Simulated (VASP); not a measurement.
Set up this calculation in VASP 6.6.1, as the native input.

| Item | Value |
| --- | --- |
| Task | electric field gradients |
| Functional | PBE |
| Potentials or basis | VASP PAW PBE potentials, release 64 (B, N) |
| Cutoff | 520 eV |
| k mesh | 11 × 11 × 4 |
| Occupations | fermi-dirac, width 0.02 eV |
| Spin | no spin polarisation |
| Dipole correction | no |
| Further INCAR settings | ALGO = Normal; EDIFF = 1e-08; NBANDS = 16 |

The structure of BN lies in POSCAR:

```
BN
1.0
    2.4528754899      0.0000000000      0.0000000000
   -1.2264377450      2.1242524866      0.0000000000
    0.0000000000      0.0000000000      6.5252189874
B N
2 2
Direct
    0.3333333333      0.6666666667      0.2500000000
    0.6666666667      0.3333333333      0.7500000000
    0.3333333333      0.6666666667      0.7500000000
    0.6666666667      0.3333333333      0.2500000000
```

This cell differs from its parent crystal: volume scaled by 0.94.

These files were run (other wordings do the same):

INCAR

```
SYSTEM = BN
PREC = Accurate ; ENCUT = 520
EDIFF = 1E-8 ; ISMEAR = -1
SIGMA = 0.02 ; LREAL = .False.
LASPH = .True. ; NELM = 60
ALGO = Normal ; ISIF = 2
LWAVE = .False. ; LCHARG = .False.
GGA = PE ; LEFG = .True.
NBANDS = 16
```

KPOINTS

```
regular mesh
0
Gamma
  11 11 4
  0 0 0
```

Potentials or basis: VASP PAW PBE potentials, release 64 (B, N).

Launch:

```console
$ cat potpaw_PBE.64/B/POTCAR potpaw_PBE.64/N/POTCAR > POTCAR
$ mpirun -np 1 vasp_std > vasp.out
```

It gave:

```
Pressure               : 20.5 GPa
Band gap on the k mesh : 4.41 eV, indirect (least direct gap 4.81 eV)
```

Caveat: without QUAD_EFG the Cq values of the log hold for a quadrupole moment of 1 mb, not for the nuclei; this functional lacks dispersion, which binds the layers, so the pressure and a relaxed spacing across them are unreliable.

It took 28 s on 1 thread of Intel(R) Xeon(R) Platinum 8259CL CPU @ 2.50GHz (Skylake/Cascade Lake) (shared host), peak memory 0.14 GiB.
